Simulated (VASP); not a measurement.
# Zn (P6_3/mmc) in VASP: a series of runs

The runs below take Zn through electric field gradients, with PBEsol, LDA.

Program: VASP 6.6.1. These are calculated values, not measurements. Logs are shortened: lines on timing, memory, paths and dates and some standing lists are left out, and cuts for length are marked.

### 1 The cell of the first run

Symmetry: P6_3/mmc, No. 194, hexagonal system. Conventional cell: a = 2.670 Å, b = 2.670 Å, c = 4.966 Å, α = 90.00°, β = 90.00°, γ = 120.00°. Within 3.5 Å of Zn (site symmetry -6m2) lie 12 Zn at 2.67 to 2.92 Å.

### 2 Electric field gradients, PBEsol

INCAR reads:

```
SYSTEM = Zn
ALGO = Normal
EDIFF = 1E-8
ENCUT = 400
GGA = PS
GGA_COMPAT = .FALSE.
ISIF = 2
ISMEAR = -1
LASPH = .TRUE.
LCHARG = .FALSE.
LEFG = .TRUE.
LREAL = .FALSE.
LWAVE = .FALSE.
NBANDS = 19
NELM = 120
PREC = Accurate
SIGMA = 0.05
```

KPOINTS reads:

```
k-points
0
G
  14 14 7
  0 0 0
```

POSCAR reads:

```
Zn
1.0
    2.6700000000      0.0000000000      0.0000000000
   -1.3350000000      2.3122878281      0.0000000000
    0.0000000000      0.0000000000      4.9660000000
Zn
2
Direct
    0.3333333333      0.6666666667      0.2500000000
    0.6666666667      0.3333333333      0.7500000000
```

Potentials or basis: VASP PAW PBE potentials, release 64 (Zn).

Started as:

```
$ cat potpaw_PBE.64/Zn/POTCAR > POTCAR
$ mpirun -np 1 vasp_std > vasp.out
```

OUTCAR:

```text
SYSTEM = Zn
   EDIFF = 1E-8
   ENCUT = 400
   GGA = PS
   ISIF = 2
   ISMEAR = -1
   LASPH = .TRUE.
   LREAL = .FALSE.
   NELM = 120
   PREC = Accurate

 ion  position               nearest neighbor table
   1  0.333  0.667  0.250-   2 2.92   2 2.92   2 2.92   2 2.92   2 2.92   2 2.92
   2  0.667  0.333  0.750-   1 2.92   1 2.92   1 2.92   1 2.92   1 2.92   1 2.92

  LATTYP: Found a hexagonal cell.
 ALAT       =     2.6700000000
 C/A-ratio  =     1.8599250936

  Lattice vectors:

 A1 = (   2.6700000000,   0.0000000000,   0.0000000000)
 A2 = (  -1.3350000000,   2.3122878281,   0.0000000000)
 A3 = (   0.0000000000,   0.0000000000,   4.9660000000)

Analysis of symmetry for initial positions (statically):
=====================================================================
 Subroutine PRICEL returns:
 Original cell was already a primitive cell.

 Routine SETGRP: Setting up the symmetry group for a
 hexagonal supercell.

 Subroutine GETGRP returns: Found 24 space group operations
 (whereof 12 operations were pure point group operations)
 out of a pool of 24 trial point group operations.

The static configuration has the point symmetry D_3d.
 The point group associated with its full space group is D_6h.

Analysis of symmetry for dynamics (positions and initial velocities):
=====================================================================
 Subroutine PRICEL returns:
 Original cell was already a primitive cell.

 Routine SETGRP: Setting up the symmetry group for a
 hexagonal supercell.

 Subroutine GETGRP returns: Found 24 space group operations
 (whereof 12 operations were pure point group operations)
 out of a pool of 24 trial point group operations.

The dynamic configuration has the point symmetry D_3d.
 The point group associated with its full space group is D_6h.

 Subroutine INISYM returns: Found 24 space group operations
 (whereof 12 operations are pure point group operations),
 and found     1 'primitive' translations

----------------------------------------------------------------------------------------

                                     Primitive cell

  volume of cell :      30.6591

  direct lattice vectors                    reciprocal lattice vectors
     2.670000000  0.000000000  0.000000000     0.374531835  0.216236056  0.000000000
    -1.335000000  2.312287828  0.000000000     0.000000000  0.432472112  0.000000000
     0.000000000  0.000000000  4.966000000     0.000000000  0.000000000  0.201369311

  length of vectors
     2.670000000  2.670000000  4.966000000     0.432472112  0.432472112  0.201369311

  position of ions in fractional coordinates (direct lattice)
     0.333333333  0.666666667  0.250000000
     0.666666667  0.333333333  0.750000000

  ion indices of the primitive-cell ions
   primitive index   ion index
                 1           1
                 2           2

----------------------------------------------------------------------------------------

 KPOINTS: k-points

Automatic generation of k-mesh.
 Grid dimensions read from file:
 generate k-points for:   14   14    7

 Generating k-lattice:

  Cartesian coordinates                     Fractional coordinates (reciprocal lattice)
     0.026752274  0.015445433  0.000000000     0.071428571  0.000000000  0.000000000
     0.000000000  0.030890865  0.000000000     0.000000000  0.071428571  0.000000000
     0.000000000  0.000000000  0.028767044     0.000000000  0.000000000  0.142857143

  Length of vectors
     0.030890865  0.030890865  0.028767044

  Shift w.r.t. Gamma in fractional coordinates (k-lattice)
     0.000000000  0.000000000  0.000000000

 Subroutine IBZKPT returns following result:
 ===========================================

 Found     96 irreducible k-points:

 Following reciprocal coordinates:
            Coordinates               Weight
  0.000000  0.000000  0.000000      1.000000
  0.071429  0.000000  0.000000      6.000000
  0.142857  0.000000  0.000000      6.000000
  0.214286  0.000000  0.000000      6.000000
  0.285714  0.000000  0.000000      6.000000
  0.357143  0.000000  0.000000      6.000000
[... 16 lines left out ...]
  0.285714  0.285714  0.000000      6.000000
  0.357143  0.285714  0.000000      6.000000
 [... further k-points ...]
   k-points           NKPTS =     96   k-points in BZ     NKDIM =     96   number of bands    NBANDS=     19
   number of dos      NEDOS =    301   number of ions     NIONS =      2
   total plane-waves  NPLWV =  10368
   dimension x,y,z NGX =    18 NGY =   18 NGZ =   32
   dimension x,y,z NGXF=    36 NGYF=   36 NGZF=   64
   ions per type =               2
   NGX,Y,Z   is equivalent  to a cutoff of  11.21, 11.21, 10.71 a.u.
   NGXF,Y,Z  is equivalent  to a cutoff of  22.42, 22.42, 21.43 a.u.
 SYSTEM =  Zn
   PREC   = accura    normal or accurate (medium, high low for compatibility)
   ISTART =      0    job   : 0-new  1-cont  2-samecut
   ICHARG =      2    charge: 1-file 2-atom 10-const
   ISPIN  =      1    spin polarized calculation?
   LNONCOLLINEAR =      F non collinear calculations
   LSORBIT =      F    spin-orbit coupling
   LASPH  =      T    aspherical Exc in radial PAW
   ENCUT  =  400.0 eV  29.40 Ry    5.42 a.u.   4.35  4.35  8.10*2*pi/ulx,y,z
   NELM   =    120;   NELMIN=  2; NELMDL= -5     # of ELM steps
   EDIFF  = 0.1E-07   stopping-criterion for ELM
   LREAL  =      F    real-space projection
   EDIFFG = 0.1E-06   stopping-criterion for IOM
   NSW    =      0    number of steps for IOM
   IBRION =     -1    ionic relax: 0-MD 1-quasi-New 2-CG
   NFREE  =      0    steps in history (QN), initial steepest desc. (CG)
   ISIF   =      2    stress and relaxation
   ISYM   =      2    0-nonsym 1-usesym 2-fastsym
   POTIM  = 0.5000    time-step for ionic-motion
   TEBEG  =    0.0;   TEEND  =   0.0 temperature during run
   PSTRESS=    0.0 pullay stress
   NELECT =      24.0000    total number of electrons
   NUPDOWN=      -1.0000    fix difference up-down
   EMIN   =  10.00;   EMAX   =-10.00  energy-range for DOS
   EFERMI =   0.00;   METHOD = LEGACY
   ISMEAR =    -1;   SIGMA  =   0.05  broadening in eV -4-tet -1-fermi 0-gaus
   EFERMI_NEDOS =   21; number of points for ismear=-14 and -15
   IALGO  =     38    algorithm
   IMIX   =      4    mixing-type and parameters
     AMIX     =   0.40;   BMIX     =  1.00
     AMIX_MAG =   1.60;   BMIX_MAG =  1.00
  volume/ion in A,a.u.               =      15.33       103.45
  Fermi-wavevector in a.u.,A,eV,Ry     =   1.508778  2.851177 30.972445  2.276410
  Thomas-Fermi vector in A             =   2.619187
   LORBIT       =      0    0 simple, 1 ext, 2 COOP (PROOUT), +10 PAW based schemes
   GGA     = PS    functional components
   LHFCALC =     F    Hartree Fock is set to
   AEXX    =    0.0000 exact exchange contribution
   IVDW    =     0    specifies the selected vdW correction
   LEPSILON=     F    determine dielectric tensor
   LRPA    =     F    only Hartree local field effects (RPA)
 non-spin polarized calculation
  energy-cutoff  :      400.00
  volume of cell :       30.66
 maximum number of plane-waves:       580
 NGX is ok and might be reduce to    18

 number of electron      24.0000023 magnetization

 Free energy of the ion-electron system (eV)
  ---------------------------------------------------
  ext. energy  EPLUGINS =         0.00000000
  ---------------------------------------------------
  free energy    TOTEN  =        -3.12179031 eV

  energy without entropy =       -3.11692647  energy(sigma->0) =       -3.11935839

 E-fermi :   2.8466     XC(G=0): -11.6596

 val. band max:        2.8284634833   @ k =   0.2143   0.2143   0.0000
 cond. band min:       2.9101013313   @ k =   0.2857   0.1429   0.0000
 fundamental gap:      0.0816378480
 Fermi energy:         2.8465642895

 k-point     1 :       0.0000    0.0000    0.0000
  band No.  band energies     occupation
      1      -7.4719      2.00000
      2      -5.6697      2.00000
      3      -4.9727      2.00000
      4      -4.7442      2.00000
      5      -4.7442      2.00000
      6      -4.6951      2.00000
[... 11 lines left out ...]
     18      21.8594      0.00000
     19      21.8594      0.00000
[... 485 lines left out ...]
 k-point    24 :       0.3571    0.2857    0.0000
  band No.  band energies     occupation
      1      -5.0970      2.00000
      2      -4.9812      2.00000
      3      -4.9214      2.00000
      4      -4.7547      2.00000
      5      -4.7543      2.00000
      6      -4.7426      2.00000
[... 11 lines left out ...]
     18      10.0274      0.00000
     19      12.0266      0.00000

 [... further k-points ...]

------------------------ aborting loop because EDIFF is reached ----------------------------------------

  FORCE on cell =-STRESS in cart. coord.  units (eV):
  Direction    XX          YY          ZZ          XY          YZ          ZX
  --------------------------------------------------------------------------------------
  -------------------------------------------------------------------------------------
  Total       -1.1596381     -1.1596381     -1.1874503     -0.0000000     -0.0000000      0.0000000
  in kB      -60.6000764    -60.6000764    -62.0534814     -0.0000000     -0.0000000      0.0000000
  external PRESSURE =     -61.0845447 kB  Pullay stress =       0.0000000 kB

 VOLUME and BASIS-vectors are now :
 -----------------------------------------------------------------------------
  energy-cutoff  :      400.00
  volume of cell :       30.66
      direct lattice vectors                 reciprocal lattice vectors
     2.670000000  0.000000000  0.000000000     0.374531835  0.216236056  0.000000000
    -1.335000000  2.312287828  0.000000000     0.000000000  0.432472112  0.000000000
     0.000000000  0.000000000  4.966000000     0.000000000  0.000000000  0.201369311

 POSITION                                       TOTAL-FORCE (eV/Angst)
 -----------------------------------------------------------------------------------
     -0.00000      1.54153      1.24150        -0.000000      0.000000      0.000000
      1.33500      0.77076      3.72450         0.000000     -0.000000     -0.000000
 -----------------------------------------------------------------------------------
    total drift:                               -0.000000      0.000000      0.000000

  FREE ENERGIE OF THE ION-ELECTRON SYSTEM (eV)
  ---------------------------------------------------
  free  energy   TOTEN  =        -3.1217903071 eV

  energy  without entropy=       -3.1169264679  energy(sigma->0) =       -3.11935839

 Electric field gradients (V/A^2)
---------------------------------------------------------------------
 ion       V_xx      V_yy      V_zz      V_xy      V_xz      V_yz
---------------------------------------------------------------------
   1     -18.987   -18.989    37.976    -0.002     0.000    -0.000
   2     -18.987   -18.989    37.976    -0.002    -0.000     0.000
---------------------------------------------------------------------

 Electric field gradients after diagonalization (V/A^2)
 (convention: |V_zz| > |V_xx| > |V_yy|)
----------------------------------------------------------------------
 ion       V_xx      V_yy      V_zz     asymmetry (V_yy - V_xx)/ V_zz
----------------------------------------------------------------------
   1     -18.991   -18.986    37.976       0.000
   2     -18.991   -18.986    37.976       0.000
----------------------------------------------------------------------

           NMR quadrupolar parameters

 Cq : quadrupolar parameter    Cq=e*Q*V_zz/h
 eta: asymmetry parameters     (V_yy - V_xx)/ V_zz
 Q  : nuclear electric quadrupole moment in mb (millibarn)
----------------------------------------------------------------------
 ion       Cq(MHz)       eta       Q (mb)
----------------------------------------------------------------------
   1       0.092       0.000       1.000
   2       0.092       0.000       1.000
----------------------------------------------------------------------
```

Run time: 25 s. Hardware: 1 thread of Intel Xeon (Emerald Rapids), shared host; peak memory 0.15 GiB.

Results:

| Property | Result |
| --- | --- |
| Free energy | -3.1218 eV |
| Pressure | -6.1 GPa |
| Band gap on the k mesh | zero (bands 12 and 13 overlap by 4.46 eV) |
| Largest electric field gradient by atom | Zn +38.0 V/Å² |

Stress tensor (GPa, compression positive):
```
-6.06  0.00  0.00
 0.00 -6.06  0.00
 0.00  0.00 -6.21
```

Electric field gradients, principal values (V/Å²):
```csv
atom,least,middle,greatest (by size)
1 Zn,-18.986,-18.991,37.976
2 Zn,-18.986,-18.991,37.976
```

Caveat: the cell stands under tension; without QUAD_EFG the Cq values of the log hold for a quadrupole moment of 1 mb, not for the nuclei; the PAW data sets were made with another functional, which shifts forces and pressure a little.

[end of part 1 of 2]

The gap in the log of VASP goes by the Fermi energy; the results here count the filled bands.